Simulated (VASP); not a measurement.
# Na3CdP2 (P1) in VASP: notebook, part 2 of 2

VASP 6.6.1.

**3. Single point, PBE**

This run uses another cell than the first one, of 21.57 Å³/atom.

File INCAR:

```
SYSTEM = Na3CdP2
  ALGO = Normal
  EDIFF = 1E-6
  ENCUT = 400
  GGA = PE
  GGA_COMPAT = .FALSE.
  ISIF = 2
  ISMEAR = 0
  LASPH = .TRUE.
  LCHARG = .FALSE.
  LREAL = .FALSE.
  LWAVE = .FALSE.
  NBANDS = 30
  NELM = 120
  PREC = Accurate
  SIGMA = 0.1
```

File KPOINTS:

```
k-points
0
G
  3 3 2
  0 0 0
```

File POSCAR:

```
Na3CdP2
1.0
    2.1945110000      3.8752960000      0.1221920000
   -2.3965120000      3.9919210000      0.0143360000
   -2.1584130000      1.4943160000      7.1475420000
Cd Na P
1 3 2
Direct
    0.9742793091      0.0204921238      0.0081986349
    0.3829227504      0.2350699221      0.2123061244
    0.2160815587      0.5718658618      0.6596540871
    0.7620714370      0.4539708385      0.3636813664
    0.1239935289      0.7962682644      0.2950522964
    0.9086140188      0.1679558041      0.7194505218
```

Potentials or basis: VASP PAW PBE potentials, release 64 (Cd, Na_pv, P).

Command:

```console
$ cat potpaw_PBE.64/Cd/POTCAR potpaw_PBE.64/Na_pv/POTCAR potpaw_PBE.64/P/POTCAR > POTCAR
$ mpirun -np 1 vasp_std > vasp.out
```

OUTCAR:

```text
SYSTEM = Na3CdP2
   EDIFF = 1E-6
   ENCUT = 400
   GGA = PE
   ISIF = 2
   ISMEAR = 0
   LASPH = .TRUE.
   LREAL = .FALSE.
   NELM = 120
   PREC = Accurate

 ion  position               nearest neighbor table
   1  0.974  0.020  0.008-   6 2.08   5 2.08   2 2.88   2 3.04   2 3.13
   2  0.383  0.235  0.212-   5 2.56   5 2.71   4 2.76   5 2.87   1 2.88   1 3.04   1 3.13
   3  0.216  0.572  0.660-   6 2.60   5 2.61   6 2.68   6 2.75
   4  0.762  0.454  0.364-   5 2.46   6 2.57   5 2.71   2 2.76
   5  0.124  0.796  0.295-   1 2.08   4 2.46   2 2.56   3 2.61   4 2.71   2 2.71   2 2.87
   6  0.909  0.168  0.719-   1 2.08   4 2.57   3 2.60   3 2.68   3 2.75

  LATTYP: Found a triclinic cell.
 ALAT       =     4.5937704007
 B/A-ratio  =     1.0135599038
 C/A-ratio  =     1.6925906699
 COS(alpha) =     0.0062462902
 COS(beta)  =     0.3300840388
 COS(gamma) =     0.5360942064

  Lattice vectors:

 A1 = (  -4.5910230000,   0.1166250000,  -0.1078560000)
 A2 = (  -2.3965120000,   3.9919210000,   0.0143360000)
 A3 = (  -2.4326100000,  -1.3776910000,  -7.2553980000)

Analysis of symmetry for initial positions (statically):
=====================================================================
 Subroutine PRICEL returns:
 Original cell was already a primitive cell.

 Routine SETGRP: Setting up the symmetry group for a
 triclinic supercell.

 Subroutine GETGRP returns: Found  1 space group operations
 (whereof  1 operations were pure point group operations)
 out of a pool of  2 trial point group operations.

The static configuration has the point symmetry C_1 .

Analysis of symmetry for dynamics (positions and initial velocities):
=====================================================================
 Subroutine PRICEL returns:
 Original cell was already a primitive cell.

 Routine SETGRP: Setting up the symmetry group for a
 triclinic supercell.
[... 117 lines left out ...]
     AMIX     =   0.40;   BMIX     =  1.00
     AMIX_MAG =   1.60;   BMIX_MAG =  1.00
  volume/ion in A,a.u.               =      21.57       145.59
  Fermi-wavevector in a.u.,A,eV,Ry     =   1.133802  2.142576 17.490400  1.285508
  Thomas-Fermi vector in A             =   2.270506
   LORBIT       =      0    0 simple, 1 ext, 2 COOP (PROOUT), +10 PAW based schemes
   GGA     = PE    functional components
   LHFCALC =     F    Hartree Fock is set to
   AEXX    =    0.0000 exact exchange contribution
   IVDW    =     0    specifies the selected vdW correction
   LEPSILON=     F    determine dielectric tensor
   LRPA    =     F    only Hartree local field effects (RPA)
 non-spin polarized calculation
 Gauss-broadening in eV      SIGMA  =   0.10
  energy-cutoff  :      400.00
  volume of cell :      129.44
 maximum number of plane-waves:      2374
 NGX is ok and might be reduce to    30
   NGX = 15   NGY = 15   NGZ = 25

 number of electron      43.0000011 magnetization

 Free energy of the ion-electron system (eV)
  ---------------------------------------------------
  ext. energy  EPLUGINS =         0.00000000
  ---------------------------------------------------
  free energy    TOTEN  =       -13.36240809 eV

  energy without entropy =      -13.35419539  energy(sigma->0) =      -13.35830174

 E-fermi :   2.0838     XC(G=0):  -8.6578

 val. band max:        2.0091205681   @ k =   0.0000   0.0000   0.0000
 cond. band min:       2.1887875129   @ k =   0.3333   0.0000   0.5000
 fundamental gap:      0.1796669448
 Fermi energy:         2.0837638628

 k-point     1 :       0.0000    0.0000    0.0000
  band No.  band energies     occupation
      1     -21.8158      2.00000
      2     -21.7968      2.00000
      3     -21.7674      2.00000
      4     -21.2027      2.00000
      5     -21.1828      2.00000
      6     -21.1643      2.00000
[... 319 lines left out ...]
     29       9.4011      0.00000
     30       9.7466      0.00000

------------------------ aborting loop because EDIFF is reached ----------------------------------------

  FORCE on cell =-STRESS in cart. coord.  units (eV):
  Direction    XX          YY          ZZ          XY          YZ          ZX
  --------------------------------------------------------------------------------------
  -------------------------------------------------------------------------------------
  Total        9.5289014      7.6243550     30.0046624      0.5446176      1.3195268      0.5191371
  in kB      117.9431430     94.3697869    371.3800821      6.7409565     16.3323274      6.4255739
  external PRESSURE =     194.5643373 kB  Pullay stress =       0.0000000 kB

 VOLUME and BASIS-vectors are now :
 -----------------------------------------------------------------------------
  energy-cutoff  :      400.00
  volume of cell :      129.44
      direct lattice vectors                 reciprocal lattice vectors
     2.194511000  3.875296000  0.122192000     0.220258024  0.132090129  0.038897762
    -2.396512000  3.991921000  0.014336000    -0.212573189  0.123212699 -0.089952524
    -2.158413000  1.494316000  7.147542000    -0.003339095 -0.002505300  0.139423674

 POSITION                                       TOTAL-FORCE (eV/Angst)
 -----------------------------------------------------------------------------------
      2.07126      3.86968      0.17794        -0.378239      0.130097     -0.591201
     -0.18126      2.73957      1.56763         0.584511     -0.305741     -0.138331
     -2.32010      4.10595      4.74951         0.048191     -0.253105      0.423168
     -0.20055      5.30892      2.69905         0.797647      0.360224      0.148019
     -2.27301      4.10005      2.13546        -1.124567      0.148314      4.753992
      0.03858      5.26670      5.25574         0.072456     -0.079788     -4.595648
 -----------------------------------------------------------------------------------
    total drift:                               -0.000233     -0.000714      0.000244

  FREE ENERGIE OF THE ION-ELECTRON SYSTEM (eV)
  ---------------------------------------------------
  free  energy   TOTEN  =       -13.3624080878 eV

  energy  without entropy=      -13.3541953911  energy(sigma->0) =      -13.35830174
```

stdout:

```text
POSCAR found type information on POSCAR CdNaP
 POSCAR found :  3 types and       6 ions
 scaLAPACK will be used
 LDA part: xc-table for (Slater+PW92), standard interpolation
 POSCAR, INCAR and KPOINTS ok, starting setup
 FFT: planning ... GRIDC
 FFT: planning ... GRID_SOFT
 FFT: planning ... GRID
 WAVECAR not read
 entering main loop
```

Run time: 42 s. Hardware: 1 thread of Intel Xeon 8259CL, shared host; peak memory 0.21 GiB.

What came out:

```
Free energy            : -13.3624 eV
Pressure               : 19.5 GPa
Largest force          : 4.887 eV/Å
Band gap on the k mesh : zero (an odd number of electrons rules out a gap without spin polarisation)
```

Forces in eV/Å, atoms in the order of the input:
```
Cd  -0.378  0.130 -0.591
Na   0.585 -0.306 -0.138
Na   0.048 -0.253  0.423
Na   0.798  0.360  0.148
P   -1.125  0.148  4.754
P    0.072 -0.080 -4.596
```

Stress tensor (GPa, compression positive):
```
11.79  0.67  0.64
 0.67  9.44  1.63
 0.64  1.63 37.14
```

Levels at points of the mesh, in eV from the Fermi level:
| k point | band 17 | band 18 | band 19 | band 20 | band 21 | band 22 | band 23 | band 24 | band 25 | band 26 |
| --- | --- | --- | --- | --- | --- | --- | --- | --- | --- | --- |
| (0.00, 0.00, 0.00) | -4.11 | -1.04 | -0.88 | -0.66 | -0.07 | 0.11 | 2.40 | 4.31 | 4.90 | 5.62 |
| (0.00, 0.00, 0.50) | -3.22 | -2.29 | -1.17 | -0.94 | 0.19 | 0.31 | 3.54 | 4.10 | 4.88 | 5.02 |

Caveat: the k points lie up to 0.55 Å⁻¹ apart, too coarse for converged energies and pressures of a metal; forces of over 1 eV/Å act on the atoms, so gaps and moduli don't describe the material at rest.

**4. Single point, PBE**

This run uses another cell than the first one, of 33.47 Å³/atom.

File INCAR:

```
SYSTEM = Na3CdP2
ALGO = Normal
EDIFF = 1E-6
ENCUT = 400
GGA = PE
GGA_COMPAT = .FALSE.
ISIF = 2
ISMEAR = 0
LASPH = .TRUE.
LCHARG = .FALSE.
LREAL = .FALSE.
LWAVE = .FALSE.
NBANDS = 30
NELM = 120
PREC = Accurate
SIGMA = 0.1
```

KPOINTS is that of step 3.

File POSCAR:

```
Na3CdP2
1.0
    2.5404490000      4.4861890000      0.1414540000
   -2.7742930000      4.6211990000      0.0165960000
   -2.4986600000      1.7298770000      8.2742650000
Cd Na P
1 3 2
Direct
    0.9732419822      0.0158156461      0.0155012623
    0.3825181901      0.2397586709      0.2106089468
    0.2228779625      0.5736167293      0.6608795195
    0.7626295921      0.4535625161      0.3575513559
    0.1104456898      0.8145610929      0.2701954264
    0.9109681745      0.1682365909      0.7190400420
```

Potentials or basis: VASP PAW PBE potentials, release 64 (Cd, Na_pv, P).

Command:

```console
$ cat potpaw_PBE.64/Cd/POTCAR potpaw_PBE.64/Na_pv/POTCAR potpaw_PBE.64/P/POTCAR > POTCAR
$ mpirun -np 1 vasp_std > vasp.out
```

OUTCAR:

```text
SYSTEM = Na3CdP2
   EDIFF = 1E-6
   ENCUT = 400
   GGA = PE
   ISIF = 2
   ISMEAR = 0
   LASPH = .TRUE.
   LREAL = .FALSE.
   NELM = 120
   PREC = Accurate

 ion  position               nearest neighbor table
   1  0.973  0.016  0.016-   5 2.14   6 2.47   2 3.29
   2  0.383  0.240  0.211-   1 3.29
   3  0.223  0.574  0.661-
   4  0.763  0.454  0.358-
   5  0.110  0.815  0.270-   1 2.14
   6  0.911  0.168  0.719-   1 2.47

  LATTYP: Found a triclinic cell.
 ALAT       =     5.3179225029
[... 522 lines left out ...]
  -------------------------------------------------------------------------------------
  Total       -2.1465197     -2.6619420      5.7485314      0.4566904      0.3186645      0.5152763
  in kB      -17.1256325    -21.2378387     45.8636525      3.6436244      2.5424094      4.1110419
  external PRESSURE =       2.5000605 kB  Pullay stress =       0.0000000 kB

 VOLUME and BASIS-vectors are now :
 -----------------------------------------------------------------------------
  energy-cutoff  :      400.00
  volume of cell :      200.82
      direct lattice vectors                 reciprocal lattice vectors
     2.540449000  4.486189000  0.141454000     0.190265062  0.114103156  0.033600963
    -2.774293000  4.621199000  0.016596000    -0.183626668  0.106434583 -0.077703500
    -2.498660000  1.729877000  8.274265000    -0.002884400 -0.002164148  0.120438078

 POSITION                                       TOTAL-FORCE (eV/Angst)
 -----------------------------------------------------------------------------------
      2.38986      4.46605      0.26619        -0.066783     -0.126815     -4.423111
     -0.21963      3.18835      1.80072         0.225735     -0.158629      0.008819
     -2.67648      4.79391      5.50934        -0.021614     -0.079100     -0.027738
     -0.21429      6.13582      3.07388         0.027219      0.120403      0.299706
     -2.65438      4.72713      2.26481         0.036121      0.205496      3.966366
      0.05089      6.10808      6.08118        -0.200679      0.038644      0.175958
 -----------------------------------------------------------------------------------
    total drift:                                0.000387     -0.000610     -0.001613

  FREE ENERGIE OF THE ION-ELECTRON SYSTEM (eV)
  ---------------------------------------------------
  free  energy   TOTEN  =       -15.4127649787 eV

  energy  without entropy=      -15.3883159742  energy(sigma->0) =      -15.40054048
```

stdout:

```text
POSCAR found type information on POSCAR CdNaP
 POSCAR found :  3 types and       6 ions
 scaLAPACK will be used
 LDA part: xc-table for (Slater+PW92), standard interpolation
 POSCAR, INCAR and KPOINTS ok, starting setup
 FFT: planning ... GRIDC
 FFT: planning ... GRID_SOFT
 FFT: planning ... GRID
 WAVECAR not read
 entering main loop
```

Run time: 77 s. Hardware: 1 thread of Intel Xeon 8259CL, shared host; peak memory 0.27 GiB.

Results:

```
Free energy            : -15.4128 eV
Pressure               : 0.3 GPa
Largest force          : 4.425 eV/Å
Band gap on the k mesh : zero (an odd number of electrons rules out a gap without spin polarisation)
```

Forces in eV/Å, atoms in the order of the input:
```
Cd  -0.067 -0.127 -4.423
Na   0.226 -0.159  0.009
Na  -0.022 -0.079 -0.028
Na   0.027  0.120  0.300
P    0.036  0.205  3.966
P   -0.201  0.039  0.176
```

Stress tensor (GPa, compression positive):
```
-1.71  0.36  0.41
 0.36 -2.12  0.25
 0.41  0.25  4.59
```

Levels at points of the mesh, in eV from the Fermi level:
```
           k point  band 19  band 20  band 21  band 22  band 23  band 24
(0.00, 0.00, 0.00)    -0.69    -0.54     0.00     0.11     1.10     3.07
(0.00, 0.00, 0.50)    -0.82    -0.66     0.11     0.21     1.93     2.86
```

Caveat: the k points lie up to 0.47 Å⁻¹ apart, too coarse for converged energies and pressures of a metal; forces of over 1 eV/Å act on the atoms, so gaps and moduli don't describe the material at rest.

**5. Overview**

| cell | gap on the mesh (eV) | pressure (GPa) | largest force (eV/Å) |
| --- | --- | --- | --- |
| a = 4.174, b = 4.362, c = 7.134 Å, angles 71.5, 86.7, 60.5°, 6 atoms, atomic positions A | none | 36.7 | 5.83 |
| a = 4.455, b = 4.656, c = 7.614 Å, angles 71.5, 86.7, 60.5°, 6 atoms, atomic positions B | none | 19.5 | 4.89 |
| a = 5.157, b = 5.390, c = 8.815 Å, angles 71.5, 86.7, 60.5°, 6 atoms, atomic positions C | none | 0.3 | 4.43 |

Alike in all rows: task single point; level PBE; potentials or basis VASP PAW PBE potentials, release 64 (Cd, Na_pv, P); no spin polarisation; k mesh 3 × 3 × 2; cutoff (eV) 400; smearing gaussian 0.1 eV.

Caveats: all runs use coarse meshes; forces of over 1 eV/Å act on the atoms, so gaps and moduli don't describe the material at rest.

Total energies depend on the potentials used, so only differences within one code and one set of settings carry meaning.

The gap in the log of VASP goes by the Fermi energy; the results here count the filled bands.